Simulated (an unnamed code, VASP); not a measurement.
**One calculation of La2SnO, two programs**

```
La Sn O
1.0
     5.22612    0.00000    0.00000
    -2.61306    4.52595    0.00000
     0.00000    0.00000    5.03560
La Sn O
2 1 1
Direct
  0.33333 0.66667 0.50000
  0.66667 0.33333 0.50000
  0.00000 0.00000 0.00000
  0.00000 0.00000 0.50000
```

Alike in both runs: task relaxation of cell and atoms; functional PBE; k mesh 6 × 6 × 4; occupations gaussian, width 0.1 eV; no spin polarisation.

```csv
,VASP,unnamed code
version,VASP 6.6.1,unnamed code
potentials or method,"VASP PAW PBE potentials, release 64 (La, Sn_d, O), cutoff 600 eV","scalar-relativistic, plane waves, PAW"
valence electrons in the cell,42,42
```

|  | VASP | unnamed code | unnamed code less VASP |
| --- | --- | --- | --- |
| gap on the k mesh at the Fermi level, each at its own relaxed structure (eV) | none | none | - |
| relaxed volume (Å³/atom) | 25.04 | 25.10 | +0.050 |
| relaxed cell length with the largest relative difference (Å) | 5.064 | 5.071 | +0.0074 |

A gap of «none» marks a metal or a gap that the smearing closes.

Neither program's run includes spin-orbit coupling. Noted on VASP's run: the volume moved by over 15 %.

Cost of the runs:

|  | VASP | unnamed code |
| --- | --- | --- |
| wall time | not given | 26 s |
| run on | 1 core | 1 thread |
| processor | Intel Xeon Platinum 8488C (Sapphire Rapids) | Arm Neoverse V2 |
| launch command | `mpirun -np 1 vasp_std > vasp.out` | `dft run input.yaml --threads 1 --pin off --max-ram 2560MiB --backend cpu --events-out ev --progress --plain --runs-dir out` |

Each time is that of a single run on a shared host, so it is rough. The unnamed code's time covers its whole relaxation, of 6 steps. The unnamed code was a development build. These times show the scale of the cost.
